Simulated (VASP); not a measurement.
# Ba16O (a cell with a defect) in VASP: single point with PBE+D3(BJ)

Aim: the single point of Ba16O (a cell with a defect) with PBE+D3(BJ).

All numbers are computed with VASP 6.6.1; they aren't measurements. Logs are shortened: lines on timing, memory, paths and dates and some standing lists are left out, and cuts for length are marked.

### Step 1. The cell of the first run

The cell holds a defect, 17 atoms: a = 10.040 Å, b = 10.040 Å, c = 10.040 Å, α = 90.00°, β = 90.00°, γ = 90.00°.

### Step 2. Single point, PBE+D3(BJ)

INCAR reads:

```
PREC = Accurate ; ENCUT = 520
EDIFF = 1E-6 ; ISMEAR = 0
SIGMA = 0.15 ; LREAL = Auto
LASPH = True ; NELM = 100
ALGO = Normal ; ISIF = 2
LWAVE = False ; LCHARG = False
GGA = PE ; IVDW = 12
NBANDS = 97
```

KPOINTS reads:

```
Automatic mesh
0
Gamma
  2 2 2
```

POSCAR reads:

```
Ba16O
1.0
   10.0400000000      0.0000000000      0.0000000000
    0.0000000000     10.0400000000      0.0000000000
    0.0000000000      0.0000000000     10.0400000000
Ba O
16 1
Direct
    0.0031826693      0.0000419323      0.0309551793
    0.5155513944      0.0000645418     -0.0116739044
    0.0030907371      0.5000589641      0.0046975100
    0.0031124502      0.0000395418      0.4681892430
    0.2481253984      0.2192578685      0.2497300797
    0.4927802789      0.5000422311     -0.0087482072
    0.5157315737      0.0000641434      0.5110884462
    0.7345371514      0.2613108566      0.2496465139
    0.0029205179      0.5000603586      0.4946661355
    0.2481339641      0.7808539841      0.2497340637
    0.2472522908      0.2452551793      0.7495373506
    0.4929728088      0.5000426295      0.5081008964
    0.7345124502      0.7387865538      0.2496460159
    0.7580239044      0.2580173307      0.7497260956
    0.2472732072      0.7548430279      0.7495378486
    0.7580059761      0.7420863546      0.7497271912
    0.1263798805      1.0000581673      0.2495596614
```

Potentials or basis: VASP PAW PBE potentials, release 64 (Ba_sv, O).

On the command line:

```sh
$ cat potpaw_PBE.64/Ba_sv/POTCAR potpaw_PBE.64/O/POTCAR > POTCAR
$ mpirun -np 1 vasp_std > vasp.out
```

OUTCAR:

```text
PREC = Accurate
   ENCUT = 520
   EDIFF = 1E-6
   ISMEAR = 0
   LREAL = Auto
   LASPH = True
   NELM = 100
   ISIF = 2
   GGA = PE
   IVDW = 12
 IVDW          = 12

 ion  position               nearest neighbor table
   1  0.003  0.000  0.031-  17 2.52  10 3.96   5 3.96   8 4.36  13 4.36   4 4.39  11 4.48  15 4.48
                            16 4.55  14 4.55
   2  0.516  0.000  0.988-  14 4.29  16 4.29   8 4.31  13 4.31   5 4.35  10 4.35  11 4.37  15 4.37

   3  0.003  0.500  0.005-  14 4.30  16 4.30   8 4.37  13 4.37  15 4.37  11 4.37   5 4.48  10 4.48

   4  0.003  0.000  0.468-  17 2.52  10 3.96   5 3.96   8 4.36  13 4.36   1 4.39  11 4.48  15 4.48
                            16 4.56  14 4.56
   5  0.248  0.219  0.250-  17 2.52   4 3.96   1 3.96   2 4.35   7 4.35  10 4.40   3 4.48   9 4.48
                             6 4.55  12 4.55
   6  0.493  0.500  0.991-  13 4.29   8 4.29  15 4.30  11 4.30  16 4.34  14 4.34   5 4.55  10 4.55

   7  0.516  0.000  0.511-  14 4.29  16 4.29   8 4.31  13 4.31   5 4.35  10 4.35  11 4.37  15 4.37

   8  0.735  0.261  0.250-  12 4.28   6 4.29   7 4.31   2 4.31   4 4.36   1 4.36   9 4.37   3 4.37

   9  0.003  0.500  0.495-  14 4.30  16 4.30   8 4.37  13 4.37  15 4.37  11 4.37  10 4.48   5 4.48

  10  0.248  0.781  0.250-  17 2.52   4 3.96   1 3.96   2 4.35   7 4.35   5 4.40   3 4.48   9 4.48
                             6 4.55  12 4.55
  11  0.247  0.245  0.750-  12 4.30   6 4.30   7 4.37   2 4.37   9 4.37   3 4.37   4 4.48   1 4.48

  12  0.493  0.500  0.508-  13 4.28   8 4.28  15 4.30  11 4.30  16 4.34  14 4.34   5 4.55  10 4.55

  13  0.735  0.739  0.250-  12 4.28   6 4.29   7 4.31   2 4.31   4 4.36   1 4.36   9 4.37   3 4.37

  14  0.758  0.258  0.750-   7 4.29   2 4.29   9 4.30   3 4.30  12 4.34   6 4.34   1 4.55   4 4.56

  15  0.247  0.755  0.750-  12 4.30   6 4.30   7 4.37   2 4.37   9 4.37   3 4.37   4 4.48   1 4.48

  16  0.758  0.742  0.750-   7 4.29   2 4.29   9 4.30   3 4.30  12 4.34   6 4.34   1 4.55   4 4.56

  17  0.126  0.000  0.250-   5 2.52  10 2.52   1 2.52   4 2.52

  LATTYP: Found a simple cubic cell.
 ALAT       =    10.0400000000

  Lattice vectors:

 A1 = (  10.0400000000,   0.0000000000,   0.0000000000)
 A2 = (   0.0000000000,  10.0400000000,   0.0000000000)
 A3 = (   0.0000000000,   0.0000000000,  10.0400000000)

Analysis of symmetry for initial positions (statically):
=====================================================================
 Subroutine PRICEL returns:
 Original cell was already a primitive cell.

 Routine SETGRP: Setting up the symmetry group for a
 simple cubic supercell.

 Subroutine GETGRP returns: Found  1 space group operations
 (whereof  1 operations were pure point group operations)
 out of a pool of 48 trial point group operations.

The static configuration has the point symmetry C_1 .

Analysis of symmetry for dynamics (positions and initial velocities):
=====================================================================
 Subroutine PRICEL returns:
 Original cell was already a primitive cell.

 Routine SETGRP: Setting up the symmetry group for a
 simple cubic supercell.

 Subroutine GETGRP returns: Found  1 space group operations
 (whereof  1 operations were pure point group operations)
 out of a pool of 48 trial point group operations.

The dynamic configuration has the point symmetry C_1 .

 Subroutine INISYM returns: Found  1 space group operations
 (whereof  1 operations are pure point group operations),
 and found     1 'primitive' translations

----------------------------------------------------------------------------------------

                                     Primitive cell

  volume of cell :    1012.0481

  direct lattice vectors                    reciprocal lattice vectors
    10.040000000  0.000000000  0.000000000     0.099601594  0.000000000  0.000000000
     0.000000000 10.040000000  0.000000000     0.000000000  0.099601594  0.000000000
     0.000000000  0.000000000 10.040000000     0.000000000  0.000000000  0.099601594

  length of vectors
    10.040000000 10.040000000 10.040000000     0.099601594  0.099601594  0.099601594

  position of ions in fractional coordinates (direct lattice)
     0.003182669  0.000041932  0.030955179
     0.515551394  0.000064542  0.988326096
     0.003090737  0.500058964  0.004697510
     0.003112450  0.000039542  0.468189243
     0.248125398  0.219257869  0.249730080
     0.492780279  0.500042231  0.991251793
[... 9 lines left out ...]
     0.758005976  0.742086355  0.749727191
     0.126379880  0.000058167  0.249559661

  ion indices of the primitive-cell ions
   primitive index   ion index
                 1           1
                 2           2
                 3           3
                 4           4
                 5           5
                 6           6
[... 9 lines left out ...]
                16          16
                17          17

----------------------------------------------------------------------------------------

 KPOINTS: Automatic mesh

Automatic generation of k-mesh.
 Grid dimensions read from file:
 generate k-points for:    2    2    2

 Generating k-lattice:

  Cartesian coordinates                     Fractional coordinates (reciprocal lattice)
     0.049800797  0.000000000  0.000000000     0.500000000  0.000000000  0.000000000
     0.000000000  0.049800797  0.000000000     0.000000000  0.500000000  0.000000000
     0.000000000  0.000000000  0.049800797     0.000000000  0.000000000  0.500000000

  Length of vectors
     0.049800797  0.049800797  0.049800797

  Shift w.r.t. Gamma in fractional coordinates (k-lattice)
     0.000000000  0.000000000  0.000000000

 Subroutine IBZKPT returns following result:
 ===========================================

 Found      8 irreducible k-points:

 Following reciprocal coordinates:
            Coordinates               Weight
  0.000000  0.000000  0.000000      1.000000
  0.500000  0.000000  0.000000      1.000000
  0.000000  0.500000  0.000000      1.000000
  0.000000  0.000000  0.500000      1.000000
  0.500000  0.500000  0.000000      1.000000
  0.000000  0.500000  0.500000      1.000000
  0.500000  0.000000  0.500000      1.000000
  0.500000  0.500000  0.500000      1.000000
   k-points           NKPTS =      8   k-points in BZ     NKDIM =      8   number of bands    NBANDS=     97
   number of dos      NEDOS =    301   number of ions     NIONS =     17
   total plane-waves  NPLWV = 512000
   dimension x,y,z NGX =    80 NGY =   80 NGZ =   80
   dimension x,y,z NGXF=   160 NGYF=  160 NGZF=  160
   ions per type =              16   1
   NGX,Y,Z   is equivalent  to a cutoff of  13.25, 13.25, 13.25 a.u.
   NGXF,Y,Z  is equivalent  to a cutoff of  26.49, 26.49, 26.49 a.u.
 SYSTEM =  unknown system
   PREC   = accura    normal or accurate (medium, high low for compatibility)
   ISTART =      0    job   : 0-new  1-cont  2-samecut
   ICHARG =      2    charge: 1-file 2-atom 10-const
   ISPIN  =      1    spin polarized calculation?
   LNONCOLLINEAR =      F non collinear calculations
   LSORBIT =      F    spin-orbit coupling
   LASPH  =      T    aspherical Exc in radial PAW
   ENCUT  =  520.0 eV  38.22 Ry    6.18 a.u.  18.67 18.67 18.67*2*pi/ulx,y,z
   NELM   =    100;   NELMIN=  2; NELMDL= -5     # of ELM steps
   EDIFF  = 0.1E-05   stopping-criterion for ELM
   LREAL  =      T    real-space projection
   EDIFFG = 0.1E-04   stopping-criterion for IOM
   NSW    =      0    number of steps for IOM
   IBRION =     -1    ionic relax: 0-MD 1-quasi-New 2-CG
   NFREE  =      0    steps in history (QN), initial steepest desc. (CG)
   ISIF   =      2    stress and relaxation
   ISYM   =      2    0-nonsym 1-usesym 2-fastsym
   POTIM  = 0.5000    time-step for ionic-motion
   TEBEG  =    0.0;   TEEND  =   0.0 temperature during run
   PSTRESS=    0.0 pullay stress
   NELECT =     166.0000    total number of electrons
   NUPDOWN=      -1.0000    fix difference up-down
   EMIN   =  10.00;   EMAX   =-10.00  energy-range for DOS
   EFERMI =   0.00;   METHOD = LEGACY
   ISMEAR =     0;   SIGMA  =   0.15  broadening in eV -4-tet -1-fermi 0-gaus
   EFERMI_NEDOS =   21; number of points for ismear=-14 and -15
   IALGO  =     38    algorithm
   IMIX   =      4    mixing-type and parameters
     AMIX     =   0.40;   BMIX     =  1.00
     AMIX_MAG =   1.60;   BMIX_MAG =  1.00
  volume/ion in A,a.u.               =      59.53       401.74
  Fermi-wavevector in a.u.,A,eV,Ry     =   0.896143  1.693464 10.926453  0.803072
  Thomas-Fermi vector in A             =   2.018564
   LORBIT       =      0    0 simple, 1 ext, 2 COOP (PROOUT), +10 PAW based schemes
   GGA     = PE    functional components
   LHFCALC =     F    Hartree Fock is set to
   AEXX    =    0.0000 exact exchange contribution
   IVDW    =    12    specifies the selected vdW correction
   LEPSILON=     F    determine dielectric tensor
   LRPA    =     F    only Hartree local field effects (RPA)
 non-spin polarized calculation
 Gauss-broadening in eV      SIGMA  =   0.15
  energy-cutoff  :      520.00
  volume of cell :     1012.05
 maximum number of plane-waves:     27278
 NGX is ok and might be reduce to    80

 number of electron     165.9999997 magnetization

 Free energy of the ion-electron system (eV)
  ---------------------------------------------------
  ext. energy  EPLUGINS =         0.00000000
  ---------------------------------------------------
  free energy    TOTEN  =       -40.26563621 eV

  energy without entropy =      -40.10538919  energy(sigma->0) =      -40.18551270

 E-fermi :   1.6878     XC(G=0):  -7.4186

 val. band max:        1.6589867410   @ k =   0.0000   0.5000   0.0000
 cond. band min:       1.7266277814   @ k =   0.0000   0.5000   0.0000
 fundamental gap:      0.0676410403
 Fermi energy:         1.6877852411

 k-point     1 :       0.0000    0.0000    0.0000
  band No.  band energies     occupation
      1     -27.2387      2.00000
      2     -27.2091      2.00000
      3     -27.2076      2.00000
      4     -27.2073      2.00000
      5     -27.2071      2.00000
      6     -27.2047      2.00000
[... 773 lines left out ...]
     94       2.2148      0.00000
     95       2.2271      0.00000
 [bands above 95 left out]

------------------------ aborting loop because EDIFF is reached ----------------------------------------

 Edisp (eV)   -3.26588

 E8    (eV) :    -1.8657

  FORCE on cell =-STRESS in cart. coord.  units (eV):
  Direction    XX          YY          ZZ          XY          YZ          ZX
  --------------------------------------------------------------------------------------
  -------------------------------------------------------------------------------------
  Total      -0.48026    -1.11203    -1.08052     0.00004    -0.00036     0.00096
  in kB      -0.76030    -1.76046    -1.71058     0.00006    -0.00056     0.00152
  external pressure =       -1.41 kB  Pullay stress =        0.00 kB

 VOLUME and BASIS-vectors are now :
 -----------------------------------------------------------------------------
  energy-cutoff  :      520.00
  volume of cell :     1012.05
      direct lattice vectors                 reciprocal lattice vectors
    10.040000000  0.000000000  0.000000000     0.099601594  0.000000000  0.000000000
     0.000000000 10.040000000  0.000000000     0.000000000  0.099601594  0.000000000
     0.000000000  0.000000000 10.040000000     0.000000000  0.000000000  0.099601594

 POSITION                                       TOTAL-FORCE (eV/Angst)
 -----------------------------------------------------------------------------------
      0.03195      0.00042      0.31079        -0.095290     -0.000046     -0.188168
      5.17614      0.00065      9.92279         0.002760     -0.000029      0.003469
      0.03103      5.02059      0.04716         0.020610      0.000044      0.003455
      0.03125      0.00040      4.70062        -0.095928      0.000068      0.189592
      2.49118      2.20135      2.50729         0.095135      0.187407     -0.001044
      4.94751      5.02042      9.95217        -0.020129     -0.000100      0.016531
[... 9 lines left out ...]
      7.61038      7.45055      7.52726         0.020687      0.015888      0.000298
      1.26885      0.00058      2.50558        -0.006493     -0.000066      0.002478
 -----------------------------------------------------------------------------------
    total drift:                                0.000778     -0.000713      0.003247

  FREE ENERGIE OF THE ION-ELECTRON SYSTEM (eV)
  ---------------------------------------------------
  free  energy   TOTEN  =       -43.5315187920 eV

  energy  without entropy=      -43.3712717756  energy(sigma->0) =      -43.45139528
```

Wall time 43 min (1 thread of Oxide Virtual Turin-like, shared host); peak memory 1.2 GiB.

What came out:

```
Free energy                : -43.5315 eV
Pressure                   : -0.1 GPa
Largest force              : 0.212 eV/Å
Band gap on the k mesh     : zero (bands 83 and 84 overlap by 0.41 eV)
Dispersion energy per atom : -0.192 eV
```

Forces in eV/Å, atoms in the order of the input:
```
Ba  -0.095  0.000 -0.188
Ba   0.003  0.000  0.003
Ba   0.021  0.000  0.003
Ba  -0.096  0.000  0.190
Ba   0.095  0.187 -0.001
Ba  -0.020  0.000  0.017
Ba   0.002  0.000 -0.004
Ba   0.000 -0.005  0.000
Ba   0.022  0.000 -0.004
Ba   0.095 -0.187 -0.001
Ba  -0.020 -0.005  0.000
Ba  -0.022  0.000 -0.016
Ba   0.000  0.005  0.000
Ba   0.021 -0.016  0.000
Ba  -0.020  0.005  0.000
Ba   0.021  0.016  0.000
O   -0.006  0.000  0.002
```

Stress tensor (GPa, compression positive):
```
-0.08  0.00  0.00
 0.00 -0.18  0.00
 0.00  0.00 -0.17
```

Levels at points of the mesh, in eV from the Fermi level:
```
           k point  band 80  band 81  band 82  band 83  band 84  band 85  band 86  band 87
(0.00, 0.00, 0.00)    -0.72    -0.64    -0.34    -0.32     0.43     0.46     0.47     0.48
(0.50, 0.00, 0.00)    -0.34    -0.28    -0.25    -0.12    -0.12    -0.03     0.12     0.48
(0.00, 0.50, 0.00)    -0.31    -0.29    -0.28    -0.25    -0.18    -0.03     0.04     0.49
(0.00, 0.00, 0.50)    -0.31    -0.29    -0.28    -0.25    -0.18    -0.03     0.04     0.49
(0.50, 0.50, 0.00)    -0.26    -0.25    -0.23    -0.21     0.10     0.14     0.21     0.24
(0.00, 0.50, 0.50)    -0.23    -0.23    -0.16    -0.16    -0.08     0.12     0.18     0.21
(0.50, 0.00, 0.50)    -0.26    -0.25    -0.23    -0.21     0.10     0.14     0.21     0.24
(0.50, 0.50, 0.50)     0.17     0.23     0.23     0.23     0.24     0.27     0.29     0.29
```

Caveat: spin-orbit coupling is left out, which moves the levels of the heavy elements.

The gap in the log of VASP goes by the Fermi energy; the results here count the filled bands.